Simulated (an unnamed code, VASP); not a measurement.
Two plane-wave programs on AgI

```xyz
4
Lattice="4.6496 0.0000 0.0000 -2.3248 4.0266 0.0000 0.0000 0.0000 7.5984" Properties=species:S:1:pos:R:3 pbc="T T T"
Ag    2.3248    1.3422    4.7681
Ag    0.0000    2.6844    0.9689
I     2.3248    1.3422    0.0189
I     0.0000    2.6844    3.8181
```

Change from the starting cell: unstrained.

Alike in both runs: task single point; functional r2SCAN; k mesh 6 × 6 × 4; no spin polarisation.

|  | VASP | unnamed code |
| --- | --- | --- |
| version | VASP 6.6.1 | unnamed code |
| potentials or method | VASP PAW PBE potentials, release 64 (Ag, I) | PAW with the unnamed code's default frozen-core files, scalar-relativistic |
| plane-wave cutoff (eV) | 550 | 500 |
| occupations | gaussian, width 0.01 eV | fixed |
| valence electrons in the cell | 36 | 72 |

The unnamed code gave:

* gap on the k mesh at the Fermi level (eV): 1.86
* pressure (GPa): 0.0

**Question.** Which values does VASP return?

**Answer.** gap on the k mesh at the Fermi level (eV): 1.83; pressure (GPa): -0.1.

VASP's potentials were made for PBE, not for r2SCAN. VASP's potentials hold 36 valence electrons a cell and the unnamed code's 72, so a difference there can come from the potentials and not from the codes.

Spin-orbit coupling is off throughout.

Run times:

|  | VASP | unnamed code |
| --- | --- | --- |
| wall time | not given | 25 s |
| run on | 1 core | 1 thread |
| processor | virtual AMD Turin | Intel Xeon Platinum 8488C (Sapphire Rapids) |
| launch command | `mpirun -np 1 vasp_std > vasp.out` | `dft run input.yaml --threads 1 --pin off --max-ram 3072MiB --backend cpu --events-out ev --progress --plain --runs-dir out` |

Each time is that of a single run on a host shared with other jobs, which can slow it. A time includes anything else that the run computed. The unnamed code was a development build.
